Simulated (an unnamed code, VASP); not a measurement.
# CsCl: VASP beside the unnamed code

File INCAR:

```
  ALGO = Normal
  EDIFF = 1E-6
  ENCUT = 500
  GGA = PE
  GGA_COMPAT = F
  ISIF = 2
  ISMEAR = 0
  LASPH = T
  LCHARG = F
  LREAL = F
  LWAVE = F
  NBANDS = 15
  NELM = 120
  PREC = Accurate
  SIGMA = 0.02
```

The input KPOINTS:

```
k-points
0
Gamma
  6 6 6
```

The input POSCAR:

```
CsCl
1.0
    4.1230000000      0.0000000000      0.0000000000
    0.0000000000      4.1230000000      0.0000000000
    0.0000000000      0.0000000000      4.1230000000
Cs Cl
1 1
Direct
    0.0000000000      0.0000000000      0.0000000000
    0.5000000000      0.5000000000      0.5000000000
```

Input for the unnamed code:

```yaml
crystal:
  lattice:
    - [4.123, 0.0, 0.0]
    - [0.0, 4.123, 0.0]
    - [0.0, 0.0, 4.123]
  atoms:
    - { symbol: Cs, position: [0.0, 0.0, 0.0] }
    - { symbol: Cl, position: [0.5, 0.5, 0.5] }
basis:
  ecutwfc: 420
kpoints:
  mp_grid: { grid: [6, 6, 6] }
hamiltonian:
  xc: pbe
scf:
  occupations: { method: gaussian, width: 0.02 }
output:
  forces: true
  stress: true
  eigenvalues: true
  populations: true
```

Alike in both runs: task single point; functional PBE; k mesh 6 × 6 × 6; occupations gaussian, width 0.02 eV; no spin polarisation.

|  | VASP | unnamed code |
| --- | --- | --- |
| version | VASP 6.6.1 | unnamed code |
| potentials or method | VASP PAW PBE potentials, release 64 (Cs_sv, Cl), cutoff 500 eV | scalar-relativistic, plane waves, PAW |
| valence electrons in the cell | 16 | 16 |

The unnamed code gave:

| Quantity | Value |
| --- | --- |
| gap on the k mesh at the Fermi level (eV) | 5.27 |
| least direct gap on the mesh (eV) | 5.27 |
| pressure (GPa) | 1.0 |

Problem. Which values does VASP return?

Solution. gap on the k mesh at the Fermi level (eV): 5.26; least direct gap on the mesh (eV): 5.26; pressure (GPa): 1.0.

The functional is the same, so the differences come from potentials, cutoffs and numerics.

Neither program's run includes spin-orbit coupling.

Cost of the runs:

|  | VASP | unnamed code |
| --- | --- | --- |
| wall time | not given | 1.7 s |
| run on | 1 core | 1 thread |
| processor | Intel Xeon Platinum 8488C (Sapphire Rapids) | Intel Xeon Platinum 8259CL (Skylake/Cascade Lake) |
| launch command | `mpirun -np 1 vasp_std > vasp.out` | `dft run input.yaml --threads 1 --pin off --max-ram 2560MiB --backend cpu --events-out ev --progress --plain --runs-dir out` |

Each run was timed once on a shared host, so it is rough. A run may also have computed things that aren't shown. The unnamed code was a development build.
